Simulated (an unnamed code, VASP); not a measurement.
One calculation of BeZn2Te3, two programs

```
CELL_PARAMETERS angstrom
4.24101 0.00000 0.00000
-2.12051 3.67282 0.00000
0.00000 0.00000 20.99472
ATOMIC_POSITIONS crystal
Be 0.33333 0.66667 0.00195
Be 0.66667 0.33333 0.50195
Zn 0.33333 0.66667 0.33898
Zn 0.33333 0.66667 0.66583
Zn 0.66667 0.33333 0.16583
Zn 0.66667 0.33333 0.83898
Te 0.33333 0.66667 0.11930
Te 0.33333 0.66667 0.46634
Te 0.33333 0.66667 0.79261
Te 0.66667 0.33333 0.29261
Te 0.66667 0.33333 0.61930
Te 0.66667 0.33333 0.96634
```

Alike in both runs: task relaxation of cell and atoms; functional PBE; k mesh 6 × 6 × 2; occupations gaussian, width 0.02 eV; no spin polarisation.

|  | VASP | unnamed code |
| --- | --- | --- |
| version | VASP 6.6.1 | unnamed code |
| potentials or method | VASP PAW PBE potentials, release 64 (Be, Zn, Te), cutoff 600 eV | scalar-relativistic, plane waves, PAW |
| valence electrons in the cell | 88 | 148 |

|  | VASP | unnamed code | unnamed code less VASP |
| --- | --- | --- | --- |
| gap on the k mesh at the Fermi level, each at its own relaxed structure (eV) | 1.57 | 1.57 | +0.008 |
| relaxed volume (Å³/atom) | 27.26 | 27.20 | -0.058 |
| relaxed length of the cell vector where the two differ most (Å) | 4.240 | 4.236 | -0.0040 |

VASP's potentials hold 88 valence electrons a cell and the unnamed code's 148, so a difference there can come from the potentials and not from the codes.

Spin-orbit coupling is off throughout.

Cost of the runs:

- unnamed code: 85 s of wall time on 1 thread of an Intel Xeon 6975P-C (Granite Rapids), started by `dft run input.yaml --threads 1 --pin off --max-ram 2560MiB --backend cpu --events-out ev --progress --plain --runs-dir out`.

Each time is that of a single run on a shared host, so it is rough. The unnamed code's time covers its whole relaxation, of 4 steps. The unnamed code was a development build.
